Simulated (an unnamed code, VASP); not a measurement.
**Two plane-wave programs on WC**

```
W C
1.0
     2.11891    1.22335    2.08773
    -2.11891    1.22335    2.08773
     0.00000   -2.44670    2.08773
W C
1 1
Cartesian
  0.0000 0.0000 0.5966
  0.0000 0.0000 5.2673
```

Alike in both runs: task relaxation of cell and atoms; functional PBE; k mesh 6 × 6 × 6; occupations gaussian, width 0.2 eV; no spin polarisation.

|  | VASP | unnamed code |
| --- | --- | --- |
| version | VASP 6.6.1 | unnamed code |
| potentials or method | VASP PAW PBE potentials, release 64 (W_sv, C), cutoff 600 eV | scalar-relativistic, plane waves, PAW |
| valence electrons in the cell | 18 | 18 |

|  | VASP | unnamed code | unnamed code less VASP |
| --- | --- | --- | --- |
| gap on the k mesh at the Fermi level, each at its own relaxed structure (eV) | none | none | - |
| relaxed volume (Å³/atom) | 11.85 | 12.20 | +0.352 |
| relaxed cell length with the largest relative difference (Å) | 2.971 | 3.034 | +0.0628 |

A gap of «none» marks a metal or a gap that the smearing closes.

Spin-orbit coupling is off throughout. Noted on VASP's run: the volume moved by over 15 %.

How long it took:

- unnamed code: 13 s of wall time on 1 thread of an Arm Neoverse V2, started by `dft run input.yaml --threads 1 --pin off --max-ram 2560MiB --backend cpu --events-out ev --progress --plain --runs-dir out`.

Each run was timed once on a host shared with other jobs, which can slow it. The unnamed code's time covers its whole relaxation, of 9 steps. The unnamed code was a development build.
